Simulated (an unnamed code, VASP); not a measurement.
GaWS2N in VASP and in the unnamed code

The input POSCAR:

```
GaWS2N
1.0
    3.1740549763      0.0000000000      0.0000000000
   -1.5870274881      2.7488122425      0.0000000000
    0.0000000000      0.0000000000     21.3400000000
S W Ga N
2 1 1 1
Direct
    0.6666666667      0.3333333333      0.3524547213
    0.6666666667      0.3333333333      0.4987881092
    0.3333333333      0.6666666667      0.4256225753
    0.3333333333      0.6666666667      0.6473977007
    0.0000000000      0.0000000000      0.6479018420
```

File INCAR.step1:

```
PREC = Accurate
ENCUT = 520
EDIFF = 1E-5
ISMEAR = 0
SIGMA = 0.04
LREAL = F
LASPH = T
NELM = 120
ALGO = Normal
ISIF = 2
LWAVE = T
LDIPOL = T
IDIPOL = 3
DIPOL = 0.5 0.5 0.514
GGA = PE
NBANDS = 30
GGA_COMPAT = F
NELMDL = -8
```

The input INCAR.step2:

```
PREC = Accurate
ENCUT = 520
EDIFF = 1E-6
ISMEAR = 0
SIGMA = 0.04
LREAL = F
LASPH = T
NELM = 120
ALGO = Normal
ISIF = 2
LWAVE = F
LCHARG = T
LDIPOL = T
IDIPOL = 3
DIPOL = 0.5 0.5 0.514
GGA = PE
LHFCALC = T
HFSCREEN = 0.2079
PRECFOCK = Normal
LELF = T
LVHAR = T
LVACPOTAV = T
ISTART = 1
NBANDS = 30
GGA_COMPAT = F
```

The input KPOINTS:

```
Automatic mesh
0
Gamma
  6 6 1
```

Input for the unnamed code:

```yaml
crystal:
  lattice:
    - [3.1740549763, 0.0, 0.0]
    - [-1.5870274881, 2.7488122425, 0.0]
    - [0.0, 0.0, 21.34]
  atoms:
    - { symbol: S, position: [0.6666666667, 0.3333333333, 0.3524547213] }
    - { symbol: W, position: [0.3333333333, 0.6666666667, 0.4256225753] }
    - { symbol: S, position: [0.6666666667, 0.3333333333, 0.4987881092] }
    - { symbol: Ga, position: [0.3333333333, 0.6666666667, 0.6473977007] }
    - { symbol: "N", position: [0.0, 0.0, 0.647901842] }
basis:
  ecutwfc: 420
kpoints:
  mp_grid: { grid: [6, 6, 1] }
hamiltonian:
  xc: hse06
scf:
  occupations: { method: gaussian, width: 0.04 }
  n_extra_bands: 7
  max_iter: 160
output:
  eigenvalues: true
  write_density: true
  write_potential: true
  elf: true
  volumetric_format: npy
efield:
  axis: 3
  dipole_correction: true
```

Alike in both runs: task single point; functional HSE06; k mesh 6 × 6 × 1; occupations gaussian, width 0.04 eV; no spin polarisation.

|  | VASP | unnamed code |
| --- | --- | --- |
| version | VASP 6.6.1 | unnamed code |
| potentials or method | VASP PAW PBE potentials, release 64 (S, W_sv, Ga_d, N), cutoff 520 eV | scalar-relativistic, plane waves, PAW |
| valence electrons in the cell | 44 | 44 |

|  | VASP | unnamed code | unnamed code less VASP |
| --- | --- | --- | --- |
| gap on the k mesh at the Fermi level (eV) | 2.22 | 2.21 | -0.012 |
| least direct gap on the mesh (eV) | 2.22 | 2.21 | -0.012 |

The unnamed code's warnings: xc potential rough in thin density.

Spin-orbit coupling is off throughout.

Run times:

- unnamed code: 65 s of wall time on 2 threads of an Intel Xeon Platinum 8375C (Ice Lake), started by `dft run input.yaml --threads 2 --pin off --max-ram 5120MiB --backend cpu --events-out ev --progress --plain --runs-dir out`.

Each run was timed once on a shared host, so it is rough. A run may also have computed things that aren't shown. The unnamed code was a development build.
